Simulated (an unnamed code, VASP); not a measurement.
**Two plane-wave programs on NaTa**

```
Na Ta
1.0
     3.95068    0.00000    0.00000
     0.00000    3.95068    0.00000
     0.00000    0.00000    4.99203
Na Ta
2 2
Cartesian
  0.0000 1.9753 1.1736
  1.9753 0.0000 3.8184
  0.0000 0.0000 0.0000
  1.9753 1.9753 0.0000
```

Alike in both runs: task relaxation of cell and atoms; functional PBE; k mesh 4 × 4 × 4; occupations gaussian, width 0.1 eV; no spin polarisation.

|  | VASP | unnamed code |
| --- | --- | --- |
| version | VASP 6.6.1 | unnamed code |
| potentials or method | VASP PAW PBE potentials, release 64 (Na_pv, Ta_pv), cutoff 600 eV | scalar-relativistic, plane waves, PAW |
| valence electrons in the cell | 36 | 44 |

The unnamed code gave:

* gap on the k mesh at the Fermi level, each at its own relaxed structure (eV): none
* relaxed volume (Å³/atom): 21.60
* relaxed length of the cell vector where the two differ most in proportion (Å): 5.848

**Question.** Estimate VASP's values.

**Answer.** gap on the k mesh at the Fermi level, each at its own relaxed structure (eV): none; relaxed volume (Å³/atom): 24.56; relaxed length of the cell vector where the two differ most in proportion (Å): 6.887.

A gap of «none» marks a metal or a gap that the smearing closes. One of these differences is far larger than is usual between the two programs; its cause wasn't traced. VASP's potentials hold 36 valence electrons a cell and the unnamed code's 44, so a difference there can come from the potentials and not from the codes.

The k mesh is coarse, so the values compare programs but aren't converged. Neither program's run includes spin-orbit coupling. Noted on VASP's run: the volume moved by over 15 %.

Run times:

- unnamed code: 31 s of wall time on 1 thread of an Intel Xeon Platinum 8259CL (Skylake/Cascade Lake), started by `dft run input.yaml --threads 1 --pin off --max-ram 2560MiB --backend cpu --events-out ev --progress --plain --runs-dir out`.

Each run was timed once on a host shared with other jobs, which can slow it. The unnamed code's time covers its whole relaxation, of 10 steps. The unnamed code was a development build. These times show the scale of the cost.
